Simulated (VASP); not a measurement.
Input of a VASP 6.6.1 run:

File INCAR:

```
  PREC = Accurate
  ENCUT = 520
  EDIFF = 1E-6
  ISMEAR = 0
  SIGMA = 0.02
  LREAL = Auto
  LASPH = T
  NELM = 100
  ALGO = Normal
  ISIF = 2
  LWAVE = F
  LCHARG = T
  GGA = PE
  IVDW = 12
  LELF = T
  LVHAR = T
  NBANDS = 78
```

File KPOINTS:

```
Automatic mesh
0
Gamma
  2 2 2
```

Contents of POSCAR:

```
Si8O15
1.0
    0.0000000000      5.0462000000      4.4946000000
    4.0970000000      0.0000000000      4.4946000000
    4.0970000000      5.0462000000      0.0000000000
Si O
8 15
Direct
    0.1950504387      0.0529271344      0.9591297365
    0.3022090390      0.4776848337      0.0205336189
    0.7600028102      0.9753978929      0.0611588560
    0.2119366701      0.0267399641      0.4619424865
    0.7026920436      0.5477673966      0.4454671653
    0.7988816397      0.9498192458      0.5502327434
    0.2994195824      0.4444971176      0.5426913129
    0.7044878380      0.5500698534      0.9543243375
    0.4092866161      0.5191757610      0.2083311953
    0.2690754145      0.1445538294      0.6225923751
    0.3702284806      0.7043011772      0.5187715590
    0.1358757670      0.3234767894      0.2992110310
    0.0976677597      0.9728275013      0.2870314199
    0.2371714884      0.3528690047      0.8746718789
    0.1271914211      0.7931367505      0.9838010088
    0.9059959042      0.0188632601      0.7078089390
    0.7766617976      0.6432216180      0.1175223409
    0.8664634093      0.2212496241      0.0188443471
    0.9651299067      0.6113921420      0.6491509383
    0.6029273517      0.4829281193      0.7803713681
    0.7324712991      0.8389412849      0.3932593497
    0.6373729724      0.2820334264      0.4804271545
    0.5352566246      0.8871613881      0.8549296541
```

Potentials or basis: VASP PAW PBE potentials, release 64 (Si, O).

Run with:

```bash
$ cat potpaw_PBE.64/Si/POTCAR potpaw_PBE.64/O/POTCAR > POTCAR
$ mpirun -np 1 vasp_std > vasp.out
```

What does it give for the dispersion energy per atom?

-0.239 eV.

Predict the largest force.

4.519 eV/Å.

Forces on the atoms (eV/Å):
```
Si  -0.308 -0.007 -0.165
Si  -0.191  0.347 -0.090
Si   0.372 -0.611 -0.257
Si  -0.542 -0.209  0.801
Si   0.214 -0.308 -0.100
Si  -0.055  0.323  0.144
Si  -0.019  0.074 -0.016
Si  -0.124  0.182  0.087
O   -0.430  0.094 -0.171
O   -0.236  0.041  0.249
O   -0.116  0.037 -0.120
O    3.618 -2.380 -1.289
O   -0.255  0.192  0.229
O   -0.213  0.313 -0.018
O   -0.194  0.162  0.033
O   -0.236  0.109  0.219
O   -0.118  0.419 -0.082
O   -0.120  0.073  0.035
O   -0.035  0.226  0.059
O   -0.341 -0.001  0.230
O   -0.391  0.526 -0.077
O   -0.105  0.252  0.292
O   -0.176  0.144  0.008
```

Caveat: the k points lie up to 0.61 Å⁻¹ apart.

Cost: the PBE+D3(BJ) single point behind this (23 atoms in its input) took 5.5 min of wall time on one MPI rank of Intel Xeon Platinum 8259CL (Skylake/Cascade Lake). The host was shared with other jobs.
